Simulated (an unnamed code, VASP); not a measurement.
# Two plane-wave programs on MgO

```
Mg O
1.0
     3.08300    0.00000    0.00000
    -1.54150    2.66996    0.00000
     0.00000    0.00000   28.00000
Mg O
1 1
Direct
  0.33333 0.66667 0.50511
  0.66667 0.33333 0.49489
```

Alike in both runs: task single point; functional LDA; k mesh 9 × 9 × 1; occupations gaussian, width 0.02 eV; no spin polarisation.

|  | VASP | unnamed code |
| --- | --- | --- |
| version | VASP 6.6.1 | unnamed code |
| potentials or method | VASP PAW LDA potentials, release 64 (Mg, O), cutoff 520 eV | scalar-relativistic, plane waves, PAW |
| valence electrons in the cell | 8 | 16 |

|  | VASP | unnamed code | unnamed code less VASP |
| --- | --- | --- | --- |
| gap on the k mesh at the Fermi level (eV) | 2.87 | 2.89 | +0.021 |
| least direct gap on the mesh (eV) | 2.91 | 2.93 | +0.019 |
| rms of the force components (eV/Å) | 0.624 | 0.622 | -0.0015 |

LDA's correlation is that of Perdew and Zunger in VASP and of Perdew and Wang (1992) in the unnamed code. Atom by atom the forces differ by 0.002 eV/Å (rms over components). VASP's potentials hold 8 valence electrons a cell and the unnamed code's 16, so a difference there can come from the potentials and not from the codes.

How long it took:

|  | VASP | unnamed code |
| --- | --- | --- |
| wall time | not given | 0.64 s |
| run on | 1 core | 4 threads |
| processor | Intel Xeon 6975P-C (Granite Rapids) | Intel Xeon 6975P-C (Granite Rapids) |
| launch command | `mpirun -np 1 vasp_std > vasp.out` | `dft run input.yaml --threads 4 --pin off --max-ram 12288MiB --backend cpu --events-out ev --progress --plain --runs-dir out` |

Each run was timed once on a host shared with other jobs, which can slow it. A run may also have computed things that aren't shown. The unnamed code was a development build.
